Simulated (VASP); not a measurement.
# In3GaP4: single point with PBEsol

Crystal: In3GaP4.

```
In P Ga
1.0
    11.53549    0.00000    0.00000
     0.00000   11.53549    0.00000
     0.00000    0.00000   11.53549
In P Ga
24 32 8
Direct
  0.99842 0.99997 0.00331
  0.00011 0.00198 0.49924
  0.99825 0.50030 0.00368
  0.00035 0.49821 0.49861
  0.50258 0.99812 0.00124
  0.50060 0.00038 0.50119
  0.50321 0.50269 0.00109
  0.50007 0.50014 0.50145
  0.24776 0.25015 0.00330
  0.24848 0.00000 0.25299
  0.25070 0.99819 0.74849
  0.24808 0.50040 0.25334
  0.25100 0.50236 0.74797
  0.75289 0.00202 0.25107
  0.75112 0.00040 0.75038
  0.75339 0.49842 0.25088
  0.75094 0.50029 0.75086
  0.99793 0.25056 0.74837
  0.00012 0.75074 0.25070
  0.00012 0.75108 0.75070
  0.50305 0.25070 0.25329
  0.50296 0.25096 0.74808
  0.50029 0.75106 0.25068
  0.50046 0.75074 0.75062
  0.11634 0.13007 0.13487
  0.13039 0.13051 0.62031
  0.13067 0.63073 0.12058
  0.12947 0.63063 0.61845
  0.63093 0.13040 0.12078
  0.63327 0.13078 0.61796
  0.63291 0.63068 0.12174
  0.63072 0.63057 0.62050
  0.37691 0.37691 0.12745
  0.36767 0.36826 0.61788
  0.36805 0.87035 0.11998
  0.36938 0.86780 0.61819
  0.87651 0.36289 0.12710
  0.86818 0.36959 0.61821
  0.86790 0.86794 0.11979
  0.86952 0.87005 0.61846
  0.37001 0.13051 0.38090
  0.37608 0.12430 0.87489
  0.36955 0.63055 0.38154
  0.37014 0.63060 0.88089
  0.87602 0.13662 0.37541
  0.87028 0.13051 0.88127
  0.87020 0.63081 0.38113
  0.86980 0.63048 0.88179
  0.12233 0.36293 0.37300
  0.12347 0.37699 0.87380
  0.13013 0.86889 0.38222
  0.13026 0.87116 0.88201
  0.63200 0.37087 0.38215
  0.63222 0.36954 0.88229
  0.63156 0.87113 0.38061
  0.63199 0.86892 0.88063
  0.24689 0.24935 0.49727
  0.24990 0.75001 0.00030
  0.24966 0.74914 0.50002
  0.75245 0.24966 0.00293
  0.75227 0.25022 0.49763
  0.74990 0.74916 0.00032
  0.74981 0.74999 0.50014
  0.99724 0.24966 0.25272
```

* Program: VASP 6.6.1
* Task: single point
* Functional: PBEsol
* Potentials or basis: VASP PAW PBE potentials, release 64 (In_d, P, Ga_d)
* Cutoff: 500 eV
* k mesh: 1 × 1 × 1, shifted
* Occupations: fermi-dirac, width 0.05 eV
* Spin: no spin polarisation

```json
{
  "Pressure": "0.0 GPa",
  "Largest force": "0.028 eV/Å",
  "Band gap on the k mesh": "1.61 eV"
}
```

Forces in eV/Å, atoms in the order of the input:
```
In  -0.016 -0.011  0.009
In   0.006  0.017 -0.007
In   0.003  0.003  0.008
In  -0.006 -0.016 -0.004
In   0.001 -0.002  0.007
In  -0.020 -0.003  0.016
In  -0.008  0.002 -0.001
In  -0.003  0.003  0.011
In  -0.004  0.002  0.001
In   0.002 -0.007  0.014
In   0.007 -0.016 -0.022
In  -0.001  0.000  0.001
In   0.003  0.004  0.000
In   0.017 -0.005 -0.012
In   0.021  0.000  0.010
In   0.010 -0.002  0.002
In   0.022 -0.006 -0.002
In  -0.015 -0.002 -0.015
In  -0.005  0.021 -0.007
In  -0.001  0.012  0.010
In  -0.006 -0.008  0.001
In  -0.002  0.000 -0.002
In  -0.009  0.011  0.001
In  -0.006  0.019 -0.001
P   -0.004  0.003 -0.008
P   -0.006 -0.002  0.006
P   -0.002  0.000  0.006
P   -0.004 -0.004 -0.015
P   -0.004  0.007  0.004
P    0.014  0.001 -0.015
P    0.003  0.003 -0.005
P   -0.001 -0.001  0.002
P    0.003 -0.002 -0.004
P    0.000  0.001 -0.001
P    0.001  0.014  0.003
P    0.012  0.002  0.006
P    0.006 -0.002  0.002
P   -0.004  0.009  0.005
P    0.003  0.001  0.016
P   -0.006  0.015  0.001
P    0.014  0.002 -0.006
P    0.006 -0.005  0.001
P   -0.001 -0.004  0.005
P    0.011 -0.007  0.004
P    0.002 -0.012  0.008
P    0.008  0.002 -0.002
P   -0.003  0.001  0.009
P   -0.009 -0.001  0.005
P    0.012  0.003  0.006
P   -0.005  0.003 -0.001
P    0.000 -0.013  0.004
P    0.001  0.008  0.004
P    0.005 -0.002  0.009
P    0.003  0.009  0.007
P    0.008  0.003  0.008
P    0.009 -0.008 -0.003
Ga  -0.016 -0.014 -0.017
Ga  -0.014 -0.012 -0.006
Ga  -0.008  0.004 -0.011
Ga  -0.007 -0.013 -0.007
Ga  -0.001  0.006 -0.011
Ga  -0.002  0.001 -0.008
Ga  -0.009 -0.012 -0.014
Ga  -0.007 -0.001 -0.006
```

Stress tensor (GPa, compression positive):
```
-0.04 -0.43 -0.45
-0.43  0.00 -0.44
-0.45 -0.44 -0.04
```

Levels at points of the mesh, in eV from the valence-band top:
```
           k point  band 285  band 286  band 287  band 288  band 289  band 290  band 291  band 292
(0.25, 0.25, 0.25)     -0.41     -0.37      0.00      0.00      1.61      1.80      2.11      2.11
```

Wall time 16 min on 1 thread of AMD EPYC 9R45 96-Core Processor (Zen 5) (shared host), peak memory 1.2 GiB.

Caveat: the PAW data sets were made with another functional, which shifts forces and pressure a little; spin-orbit coupling is left out, which moves the levels of the heavy elements; a shifted mesh leaves out Γ, where band edges can lie. A k mesh can miss the band edges.
